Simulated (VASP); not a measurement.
# BaTiO3 (Cm) in VASP: single point with r2SCAN+U

Aim: the single point of BaTiO3 with r2SCAN+U.

All numbers are computed with VASP 6.6.1; they aren't measurements. Logs are shortened: lines on timing, memory, paths and dates and some standing lists are left out, and cuts for length are marked.

### Step 1. The cell of the first run

Symmetry: Cm, No. 8, monoclinic system. Conventional cell: a = 5.681 Å, b = 5.674 Å, c = 4.015 Å, α = 90.00°, β = 90.11°, γ = 90.00°. Ba (site symmetry m) has 12 O at 2.76 to 3.05 Å and 8 Ti at 3.43 to 3.54 Å within 3.6 Å. Within 2.0 Å of Ti (site symmetry m) lie 3 O at 1.44 to 1.92 Å. O (site symmetry m) has 1 Ti at 1.44 Å within 1.9 Å. O (site symmetry 1) has 2 Ti at 1.92 to 2.09 Å and 2 O at 2.39 to 2.47 Å within 2.6 Å.

### Step 2. Single point, r2SCAN+U (atom 3 (O) moved by (-0.600, +0.300) A along y and z)

Contents of POSCAR:

```
BaTiO3
1.0
    2.8368974874      1.6378835280      2.3209936158
   -2.8368974874      1.6378835280      2.3209936158
    0.0000000000     -3.2757670560      2.3209936158
Ba Ti O
1 1 3
Direct
    0.9999656897      0.9999656897      0.9999656897
    0.5077048750      0.5077048750      0.5077048750
    0.4742845318      0.4742845318      1.1517153589
    0.4922539385      0.9865215584      0.4922539385
    0.9865215584      0.4922539385      0.4922539385
```

Contents of INCAR.step1:

```
SYSTEM = BaTiO3
PREC = Accurate
ENCUT = 520
ISMEAR = 0
SIGMA = 0.05
LREAL = .FALSE.
LASPH = .TRUE.
NELM = 150
LMAXMIX = 4
LDAU = .TRUE.
LDAUTYPE = 2
LDAUL = -1 2 -1
LDAUU = 0 4 0
LDAUJ = 0 0 0
NBANDS = 28
GGA = PE
ALGO = Normal
EDIFF = 1E-4
LWAVE = .TRUE.
LCHARG = .FALSE.
```

Contents of INCAR.step2:

```
SYSTEM = BaTiO3
PREC = Accurate
ENCUT = 520
EDIFF = 1E-6
ISMEAR = 0
SIGMA = 0.05
LREAL = .FALSE.
LASPH = .TRUE.
NELM = 150
ALGO = Normal
ISIF = 2
LWAVE = .FALSE.
LCHARG = .FALSE.
LMAXMIX = 4
LDAU = .TRUE.
LDAUTYPE = 2
LDAUL = -1 2 -1
LDAUU = 0 4 0
LDAUJ = 0 0 0
LDAUPRINT = 1
METAGGA = R2SCAN
LMIXTAU = .TRUE.
NBANDS = 28
ISTART = 1
```

Contents of KPOINTS:

```
regular mesh
0
G
  6 6 6
  0 0 0
```

Potentials or basis: VASP PAW PBE potentials, release 64 (Ba_sv, Ti_sv, O).

Launch:

```sh
$ cat potpaw_PBE.64/Ba_sv/POTCAR potpaw_PBE.64/Ti_sv/POTCAR potpaw_PBE.64/O/POTCAR > POTCAR
$ cp INCAR.step1 INCAR
$ mpirun -np 1 vasp_std > vasp.out
$ cp INCAR.step2 INCAR
$ mpirun -np 1 vasp_std > vasp.out
```

OUTCAR:

```text
SYSTEM = BaTiO3
   PREC = Accurate
   ENCUT = 520
   EDIFF = 1E-6
   ISMEAR = 0
   LREAL = .FALSE.
   LASPH = .TRUE.
   NELM = 150
   ISIF = 2
   METAGGA = R2SCAN
   ISTART = 1

 ion  position               nearest neighbor table
   1  1.000  1.000  1.000-   3 2.76   4 2.80   5 2.80   5 2.84   4 2.84   4 2.84   5 2.84   5 2.89
                             4 2.89   3 2.91   3 2.91   3 3.05   2 3.43   2 3.46   2 3.46   2 3.46
   2  0.508  0.508  0.508-   3 1.44   4 1.92   5 1.92   4 2.09   5 2.09   1 3.43   1 3.46   1 3.46
                             1 3.46   1 3.49   1 3.49   1 3.49   1 3.54
   3  0.474  0.474  0.152-   2 1.44   1 2.76   1 2.91   1 2.91   1 3.05
   4  0.492  0.987  0.492-   2 1.92   2 2.09   1 2.80   1 2.84   1 2.84   1 2.89
   5  0.987  0.492  0.492-   2 1.92   2 2.09   1 2.80   1 2.84   1 2.84   1 2.89

  LATTYP: Found a trigonal (rhomboedric) cell.
 ALAT       =     4.0146807058
 COS(alpha) =     0.0013455092

  Lattice vectors:

 A1 = (   2.8368974874,   1.6378835280,   2.3209936158)
 A2 = (  -2.8368974874,   1.6378835280,   2.3209936158)
 A3 = (   0.0000000000,  -3.2757670560,   2.3209936158)

Analysis of symmetry for initial positions (statically):
=====================================================================
 Subroutine PRICEL returns:
 Original cell was already a primitive cell.

 Routine SETGRP: Setting up the symmetry group for a
 trigonal (rhombohedral) supercell.

 Subroutine GETGRP returns: Found  2 space group operations
 (whereof  2 operations were pure point group operations)
 out of a pool of 12 trial point group operations.

The static configuration has the point symmetry C_1h.

Analysis of symmetry for dynamics (positions and initial velocities):
=====================================================================
 Subroutine PRICEL returns:
 Original cell was already a primitive cell.

 Routine SETGRP: Setting up the symmetry group for a
 trigonal (rhombohedral) supercell.

 Subroutine GETGRP returns: Found  2 space group operations
 (whereof  2 operations were pure point group operations)
 out of a pool of 12 trial point group operations.

The dynamic configuration has the point symmetry C_1h.

 Subroutine INISYM returns: Found  2 space group operations
 (whereof  2 operations are pure point group operations),
 and found     1 'primitive' translations

----------------------------------------------------------------------------------------

                                     Primitive cell

  volume of cell :      64.7071

  direct lattice vectors                    reciprocal lattice vectors
     2.836897487  1.637883528  2.320993616     0.176248878  0.101757337  0.143616652
    -2.836897487  1.637883528  2.320993616    -0.176248878  0.101757337  0.143616652
     0.000000000 -3.275767056  2.320993616     0.000000000 -0.203514675  0.143616652

  length of vectors
     4.014680706  4.014680706  4.014680706     0.249086261  0.249086261  0.249086261

  position of ions in fractional coordinates (direct lattice)
     0.999965690  0.999965690  0.999965690
     0.507704875  0.507704875  0.507704875
     0.474284532  0.474284532  0.151715359
     0.492253938  0.986521558  0.492253938
     0.986521558  0.492253938  0.492253938

  ion indices of the primitive-cell ions
   primitive index   ion index
                 1           1
                 2           2
                 3           3
                 4           4
                 5           5

----------------------------------------------------------------------------------------

 KPOINTS: regular mesh

[... 56 lines left out ...]
   NGXF,Y,Z  is equivalent  to a cutoff of  24.85, 24.85, 24.85 a.u.
 SYSTEM =  BaTiO3
   PREC   = accura    normal or accurate (medium, high low for compatibility)
   ISTART =      1    job   : 0-new  1-cont  2-samecut
   ICHARG =      0    charge: 1-file 2-atom 10-const
   ISPIN  =      1    spin polarized calculation?
   LNONCOLLINEAR =      F non collinear calculations
   LSORBIT =      F    spin-orbit coupling
   LASPH  =      T    aspherical Exc in radial PAW
   ENCUT  =  520.0 eV  38.22 Ry    6.18 a.u.   7.46  7.46  7.46*2*pi/ulx,y,z
   NELM   =    150;   NELMIN=  2; NELMDL=  0     # of ELM steps
   EDIFF  = 0.1E-05   stopping-criterion for ELM
   LREAL  =      F    real-space projection
   EDIFFG = 0.1E-04   stopping-criterion for IOM
   NSW    =      0    number of steps for IOM
   IBRION =     -1    ionic relax: 0-MD 1-quasi-New 2-CG
   NFREE  =      0    steps in history (QN), initial steepest desc. (CG)
   ISIF   =      2    stress and relaxation
   ISYM   =      2    0-nonsym 1-usesym 2-fastsym
   POTIM  = 0.5000    time-step for ionic-motion
   TEBEG  =    0.0;   TEEND  =   0.0 temperature during run
   PSTRESS=    0.0 pullay stress
   NELECT =      40.0000    total number of electrons
   NUPDOWN=      -1.0000    fix difference up-down
   EMIN   =  10.00;   EMAX   =-10.00  energy-range for DOS
   EFERMI =   0.00;   METHOD = LEGACY
   ISMEAR =     0;   SIGMA  =   0.05  broadening in eV -4-tet -1-fermi 0-gaus
   EFERMI_NEDOS =   21; number of points for ismear=-14 and -15
   IALGO  =     38    algorithm
   IMIX   =      4    mixing-type and parameters
     AMIX     =   0.40;   BMIX     =  1.00
     AMIX_MAG =   1.60;   BMIX_MAG =  1.00
  volume/ion in A,a.u.               =      12.94        87.33
  Fermi-wavevector in a.u.,A,eV,Ry     =   1.394582  2.635379 26.461431  1.944860
  Thomas-Fermi vector in A             =   2.518118
   LORBIT       =      0    0 simple, 1 ext, 2 COOP (PROOUT), +10 PAW based schemes
 LDA+U is selected, type is set to LDAUTYPE =  2
   angular momentum for each species LDAUL =    -1    2   -1
   U (eV)           for each species LDAUU =   0.0  4.0  0.0
   J (eV)           for each species LDAUJ =   0.0  0.0  0.0
   METAGGA = R2SCAN    functional components
   LHFCALC =     F    Hartree Fock is set to
   AEXX    =    0.0000 exact exchange contribution
   IVDW    =     0    specifies the selected vdW correction
   LEPSILON=     F    determine dielectric tensor
   LRPA    =     F    only Hartree local field effects (RPA)
 non-spin polarized calculation
 Gauss-broadening in eV      SIGMA  =   0.05
  energy-cutoff  :      520.00
  volume of cell :       64.71
 maximum number of plane-waves:      1763
 NGX is ok and might be reduce to    30

atom =   2  type =  2  l = 2

 onsite density matrix

spin component  1

  0.1773  0.0000  0.0000  0.0142  0.0000
  0.0000  0.3986 -0.0759  0.0000  0.1711
  0.0000 -0.0759  0.1668  0.0000  0.0041
  0.0142  0.0000  0.0000  0.2102  0.0000
  0.0000  0.1711  0.0041  0.0000  0.2003

spin component  2

  0.1773  0.0000  0.0000  0.0142  0.0000
  0.0000  0.3986 -0.0759  0.0000  0.1711
  0.0000 -0.0759  0.1668  0.0000  0.0041
  0.0142  0.0000  0.0000  0.2102  0.0000
  0.0000  0.1711  0.0041  0.0000  0.2003

 occupancies and eigenvectors

  o =  0.0795  v =  0.0000  0.5014  0.4700  0.0000 -0.7264  0.0000  0.0000  0.0000  0.0000  0.0000      0.0000  0.0000  0.0000  0.0000  0.0000  0.0000  0.0000  0.0000  0.0000  0.0000
  o =  0.0795  v =  0.0000  0.0000  0.0000  0.0000  0.0000  0.0000  0.5014  0.4700  0.0000 -0.7264      0.0000  0.0000  0.0000  0.0000  0.0000  0.0000  0.0000  0.0000  0.0000  0.0000
  o =  0.1721  v =  0.0000  0.0000  0.0000  0.0000  0.0000 -0.9372  0.0000  0.0000  0.3487  0.0000      0.0000  0.0000  0.0000  0.0000  0.0000  0.0000  0.0000  0.0000  0.0000  0.0000
  o =  0.1721  v = -0.9372  0.0000  0.0000  0.3487  0.0000  0.0000  0.0000  0.0000  0.0000  0.0000      0.0000  0.0000  0.0000  0.0000  0.0000  0.0000  0.0000  0.0000  0.0000  0.0000
  o =  0.1769  v =  0.0000  0.0885 -0.8630  0.0000 -0.4973  0.0000  0.0000  0.0000  0.0000  0.0000      0.0000  0.0000  0.0000  0.0000  0.0000  0.0000  0.0000  0.0000  0.0000  0.0000
  o =  0.1769  v =  0.0000  0.0000  0.0000  0.0000  0.0000  0.0000  0.0885 -0.8630  0.0000 -0.4973      0.0000  0.0000  0.0000  0.0000  0.0000  0.0000  0.0000  0.0000  0.0000  0.0000
  o =  0.2154  v = -0.3487  0.0000  0.0000 -0.9372  0.0000  0.0000  0.0000  0.0000  0.0000  0.0000      0.0000  0.0000  0.0000  0.0000  0.0000  0.0000  0.0000  0.0000  0.0000  0.0000
  o =  0.2154  v =  0.0000  0.0000  0.0000  0.0000  0.0000 -0.3487  0.0000  0.0000 -0.9372  0.0000      0.0000  0.0000  0.0000  0.0000  0.0000  0.0000  0.0000  0.0000  0.0000  0.0000
  o =  0.5092  v =  0.0000  0.0000  0.0000  0.0000  0.0000  0.0000  0.8607 -0.1850  0.0000  0.4743      0.0000  0.0000  0.0000  0.0000  0.0000  0.0000  0.0000  0.0000  0.0000  0.0000
  o =  0.5092  v =  0.0000  0.8607 -0.1850  0.0000  0.4743  0.0000  0.0000  0.0000  0.0000  0.0000      0.0000  0.0000  0.0000  0.0000  0.0000  0.0000  0.0000  0.0000  0.0000  0.0000

 number of electron      40.0000016 magnetization

 Free energy of the ion-electron system (eV)
  ---------------------------------------------------
  ext. energy  EPLUGINS =         0.00000000
  ---------------------------------------------------
  free energy    TOTEN  =       -67.49926601 eV

  energy without entropy =      -67.49926601  energy(sigma->0) =      -67.49926601

 E-fermi :   4.3784     XC(G=0): -11.7369

 val. band max:        4.0933445898   @ k =   0.5000   0.5000   0.5000
 cond. band min:       7.6802321414   @ k =   0.0000   0.0000   0.0000
 fundamental gap:      3.5868875516
 Fermi energy:         4.3784296668

 k-point     1 :       0.0000    0.0000    0.0000
  band No.  band energies     occupation
      1     -54.7262      2.00000
      2     -31.3888      2.00000
      3     -29.6418      2.00000
      4     -29.6392      2.00000
      5     -22.2620      2.00000
      6     -14.2082      2.00000
[... 733 lines left out ...]
     27      12.6198      0.00000
     28      13.5511      0.00000

 [... further k-points ...]

------------------------ aborting loop because EDIFF is reached ----------------------------------------

  FORCE on cell =-STRESS in cart. coord.  units (eV):
  Direction    XX          YY          ZZ          XY          YZ          ZX
  --------------------------------------------------------------------------------------
  -------------------------------------------------------------------------------------
  Total        6.2168972     20.0061935     17.2706335      0.0000000    -12.2779118      0.0000000
  in kB      153.9332409    495.3625750    427.6288487      0.0000000   -304.0067567      0.0000000
  external PRESSURE =     358.9748882 kB  Pullay stress =       0.0000000 kB

 VOLUME and BASIS-vectors are now :
 -----------------------------------------------------------------------------
  energy-cutoff  :      520.00
  volume of cell :       64.71
      direct lattice vectors                 reciprocal lattice vectors
     2.836897487  1.637883528  2.320993616     0.176248878  0.101757337  0.143616652
    -2.836897487  1.637883528  2.320993616    -0.176248878  0.101757337  0.143616652
     0.000000000 -3.275767056  2.320993616     0.000000000 -0.203514675  0.143616652

 POSITION                                       TOTAL-FORCE (eV/Angst)
 -----------------------------------------------------------------------------------
      0.00000      0.00000      6.96274         0.000000     -0.476442      0.226695
      0.00000      0.00000      3.53514         0.000000    -13.571734     11.029117
      0.00000      1.05666      2.55375         0.000000     17.307273    -14.434233
     -1.40219      0.80955      4.57475        -0.307921     -1.629548      1.589211
      1.40219      0.80955      4.57475         0.307921     -1.629548      1.589211
 -----------------------------------------------------------------------------------
    total drift:                               -0.000000      0.002185      0.000639

  FREE ENERGIE OF THE ION-ELECTRON SYSTEM (eV)
  ---------------------------------------------------
  free  energy   TOTEN  =       -67.4992660055 eV

  energy  without entropy=      -67.4992660055  energy(sigma->0) =      -67.49926601
```

It took 7.1 min on 1 thread of Intel Xeon Platinum 8259CL at 2.50GHz (Skylake/Cascade Lake), shared host; peak memory 0.26 GiB.

Results:

```yaml
Free_energy: -67.4993 eV
Pressure: 35.9 GPa
Largest_force: 22.536 eV/Å
Band_gap_on_the_k_mesh: 3.59 eV (least direct gap 4.10 eV)
```

Forces on the atoms (eV/Å):
```
Ba    0.000  -0.476   0.227
Ti    0.000 -13.572  11.029
O     0.000  17.307 -14.434
O    -0.308  -1.630   1.589
O     0.308  -1.630   1.589
```

Eigenvalues of the final occupation matrices:
```csv
site,spin,trace,eigenvalues
site 2 d,1,1.15,0.08 0.17 0.18 0.22 0.51
site 2 d,2,1.15,0.08 0.17 0.18 0.22 0.51
```

Caveat: the cell differs from its parent crystal (atom 3 (O) moved by (-0.600, +0.300) A along y and z); atoms lie so close that the PAW spheres overlap strongly, which falsifies energies and pressures; the stress differs along the axes, from 15 to 50 GPa; the PAW data sets were made with another functional, which shifts forces and pressure a little; spin-orbit coupling is left out, which moves the levels of the heavy elements. A k mesh can miss the band edges.
